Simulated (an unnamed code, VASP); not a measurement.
**One calculation of RuBrCl, two programs**

The input INCAR:

```
ALGO = Normal ; DIPOL = 0.5 0.5 0.300
EDIFF = 1E-6 ; ENCUT = 520
GGA = PE ; IDIPOL = 3
ISIF = 2 ; ISMEAR = -1
LASPH = T ; LCHARG = T
LDIPOL = T ; LELF = T
LREAL = F ; LVACPOTAV = T
LVHAR = T ; LWAVE = F
NBANDS = 21 ; NELM = 80
PREC = Accurate ; SIGMA = 0.02
```

The input KPOINTS:

```
k-points
0
Gamma
  12 12 1
```

POSCAR

```
RuBrCl
1.0
    3.6616484616      0.0000000000      0.0000000000
   -1.8308242308      3.1710805875      0.0000000000
    0.0000000000      0.0000000000     29.9556252544
Ru Cl Br
1 1 1
Direct
    0.0000000000      0.0000000000      0.3014584349
    0.3333333333      0.6666666667      0.3431505136
    0.6666666667      0.3333333333      0.2567242659
```

Input for the unnamed code:

```yaml
crystal:
  lattice:
    - [3.6616484616, 0.0, 0.0]
    - [-1.8308242308, 3.1710805875, 0.0]
    - [0.0, 0.0, 29.9556252544]
  atoms:
    - { symbol: Ru, position: [0.0, 0.0, 0.3014584349] }
    - { symbol: Cl, position: [0.3333333333, 0.6666666667, 0.3431505136] }
    - { symbol: Br, position: [0.6666666667, 0.3333333333, 0.2567242659] }
  periodic: [true, true, false]
kpoints:
  mp_grid: { grid: [12, 12, 1] }
  band_path:
    path:
      - [0, 0, 0]
      - [0.5, 0, 0]
      - [0.3333333333333, 0.3333333333333, 0]
      - [0, 0, 0]
    npoints: 10
hamiltonian:
  xc: pbe
scf:
  occupations: { method: fermi_dirac, width: 0.02 }
  n_extra_bands: 4
output:
  forces: true
  stress: true
  eigenvalues: true
  write_density: true
  write_potential: true
  elf: true
  volumetric_format: npy
```

Alike in both runs: task single point; functional PBE; k mesh 12 × 12 × 1; occupations fermi-dirac, width 0.02 eV; no spin polarisation.

|  | VASP | unnamed code |
| --- | --- | --- |
| version | VASP 6.6.1 | unnamed code |
| potentials or method | VASP PAW PBE potentials, release 64 (Ru_pv, Cl, Br) | plane waves, PAW |
| plane-wave cutoff (eV) | 520 | 420 |
| valence electrons in the cell | 28 | 30 |

VASP gave:

| Property | Result |
| --- | --- |
| gap on the k mesh at the Fermi level (eV) | 1.15 |
| rms of the force components (eV/Å) | 0.057 |

Which values does the unnamed code return?

gap on the k mesh at the Fermi level (eV): 1.15; rms of the force components (eV/Å): 0.059.

Atom by atom the forces differ by 0.002 eV/Å (rms over components). With one functional, cell and mesh, what is left measures potentials, basis and numerics. VASP's potentials hold 28 valence electrons a cell and the unnamed code's 30, so a difference there can come from the potentials and not from the codes.

How long it took:

|  | unnamed code | VASP |
| --- | --- | --- |
| wall time | 7.6 s | not given |
| run on | 4 threads | 1 core |
| processor | Arm Neoverse V1 | virtual AMD Turin |
| launch command | `dft run input.yaml --threads 4 --pin off --max-ram 5529MiB --backend cpu --events-out ev --progress --plain --runs-dir out` | `mpirun -np 1 vasp_std > vasp.out` |

Each run was timed once on a shared host, so it is rough. A time includes anything else that the run computed. The unnamed code was a development build.
